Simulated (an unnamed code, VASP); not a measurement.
# C in VASP and in the unnamed code

```
CELL_PARAMETERS angstrom
1.78014 -1.78014 0.00000
1.78014 0.00000 -1.78014
7.29858 6.94255 7.12057
ATOMIC_POSITIONS crystal
C 0.63958 0.66667 0.27087
C 0.98958 0.00000 0.10420
C 0.28958 0.33333 0.43753
C 0.58958 0.66667 0.77087
C 0.93958 0.00000 0.60420
C 0.23958 0.33333 0.93753
C 0.62708 0.66667 0.39587
C 0.97708 0.00000 0.22920
C 0.27708 0.33333 0.56253
C 0.57708 0.66667 0.89587
C 0.92708 0.00000 0.72920
C 0.32708 0.33333 0.06253
```

Alike in both runs: task single point; functional r2SCAN; k mesh 10 × 10 × 2; occupations gaussian, width 0.05 eV; no spin polarisation.

```csv
,VASP,unnamed code
version,VASP 6.6.1,unnamed code
potentials or method,"VASP PAW PBE potentials, release 64 (C)","scalar-relativistic, plane waves, PAW"
plane-wave cutoff (eV),520,500
valence electrons in the cell,48,48
```

|  | VASP | unnamed code | unnamed code less VASP |
| --- | --- | --- | --- |
| gap on the k mesh at the Fermi level (eV) | 3.83 | 3.86 | +0.027 |
| least direct gap on the mesh (eV) | 5.49 | 5.54 | +0.044 |
| pressure (GPa) | 1.1 | 0.0 | -1.10 |
| traceless stress, the component that is largest in VASP (GPa) | -8.64 | -8.65 | -0.013 |
| rms of the force components (eV/Å) | 0.465 | 0.468 | +0.0026 |

VASP's potentials were made for PBE, not for r2SCAN. Atom by atom the forces differ by 0.003 eV/Å (rms over components).

Cost of the runs:

|  | VASP | unnamed code |
| --- | --- | --- |
| wall time | not given | 18 s |
| run on | 1 core | 2 threads |
| processor | Intel Xeon 8259CL | Arm Neoverse V1 |
| launch command | `mpirun -np 1 vasp_std > vasp.out` | `dft run input.yaml --threads 2 --pin off --max-ram 5120MiB --backend cpu --events-out ev --progress --plain --runs-dir out` |

Each time is that of a single run on a shared host, so it is rough. A time includes anything else that the run computed. The unnamed code was a development build.
